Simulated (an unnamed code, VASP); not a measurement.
# ZrS2 in VASP and in the unnamed code

POSCAR

```
ZrS2
1.0
    1.8203446322      1.0290575378      6.1727897270
   -1.8203446322      1.0290575378      6.1727897270
    0.0000000000     -2.0581150757      6.1727897270
Zr S
1 2
Direct
   -0.0011882182     -0.0011882182      0.0020444480
    0.4184718961      0.4184718961      0.4152649421
    0.2493829888      0.2493829888      0.2493572766
```

Contents of INCAR.step1:

```
PREC = Accurate
ENCUT = 520
ISMEAR = -1
SIGMA = 0.02
LREAL = False
LASPH = True
NELM = 100
NBANDS = 19
GGA = PE
ALGO = Normal
EDIFF = 1E-4
LWAVE = True
LCHARG = False
```

INCAR.step2

```
PREC = Accurate
ENCUT = 520
EDIFF = 1E-6
ISMEAR = -1
SIGMA = 0.02
LREAL = False
LASPH = True
NELM = 100
ALGO = Normal
ISIF = 2
LWAVE = False
LCHARG = False
METAGGA = R2SCAN
LMIXTAU = True
NBANDS = 19
ISTART = 1
```

Contents of KPOINTS:

```
regular mesh
0
Gamma
  8 8 8
```

Input for the unnamed code:

```yaml
crystal:
  lattice:
    - [1.8203446322, 1.0290575378, 6.172789727]
    - [-1.8203446322, 1.0290575378, 6.172789727]
    - [0.0, -2.0581150757, 6.172789727]
  atoms:
    - { symbol: Zr, position: [-0.0011882182, -0.0011882182, 0.002044448] }
    - { symbol: S, position: [0.4184718961, 0.4184718961, 0.4152649421] }
    - { symbol: S, position: [0.2493829888, 0.2493829888, 0.2493572766] }
kpoints:
  mp_grid: { grid: [8, 8, 8] }
  band_path:
    path:
      - [0.0, 0.0, 0.0]
      - [-0.5, -0.5, -0.5]
      - [-0.5, -0.1851945194, -0.8148054806]
      - [-0.1851945194, 0.1851945194, -0.5]
      - [0.0, 0.0, -0.5]
      - [0.0, 0.3425972597, -0.3425972597]
      - [-0.3425972597, 0.0, -0.6574027403]
      - [-0.5, 0.0, -0.5]
      - [0.0, 0.0, -0.35]
      - [0.270833, -0.390625, 0.223958]
    npoints: 1
hamiltonian:
  xc: r2scan
scf:
  occupations: { method: fermi_dirac, width: 0.02 }
  n_extra_bands: 4
output:
  forces: true
  stress: true
  eigenvalues: true
```

Change from the starting cell: uniaxial_x strain +2.1%.

Alike in both runs: task single point; functional r2SCAN; k mesh 8 × 8 × 8; occupations fermi-dirac, width 0.02 eV; no spin polarisation.

|  | VASP | unnamed code |
| --- | --- | --- |
| version | VASP 6.6.1 | unnamed code |
| potentials or method | VASP PAW PBE potentials, release 64 (Zr_sv, S) | plane waves, PAW |
| plane-wave cutoff (eV) | 520 | 500 |
| valence electrons in the cell | 24 | 24 |

|  | VASP | unnamed code | unnamed code less VASP |
| --- | --- | --- | --- |
| pressure (GPa) | -0.7 | -0.6 | +0.07 |
| traceless stress, the component that is largest in VASP (GPa) | -1.52 | -1.52 | -0.005 |
| rms of the force components (eV/Å) | 0.024 | 0.021 | -0.0031 |

VASP's potentials were made for PBE, not for r2SCAN. Atom by atom the forces differ by 0.003 eV/Å (rms over components).

Cost of the runs:

|  | VASP | unnamed code |
| --- | --- | --- |
| wall time | not given | 12 s |
| run on | 1 core | 4 threads |
| processor | Intel Xeon Platinum 8124M (Skylake/Cascade Lake) | Arm Neoverse V2 |
| launch command | `mpirun -np 1 vasp_std > vasp.out` | `dft run input.yaml --threads 4 --pin off --max-ram 3686MiB --backend cpu --events-out ev --progress --plain --runs-dir out` |

Each run was timed once on a host shared with other jobs, which can slow it. A time includes anything else that the run computed. The unnamed code was a development build.
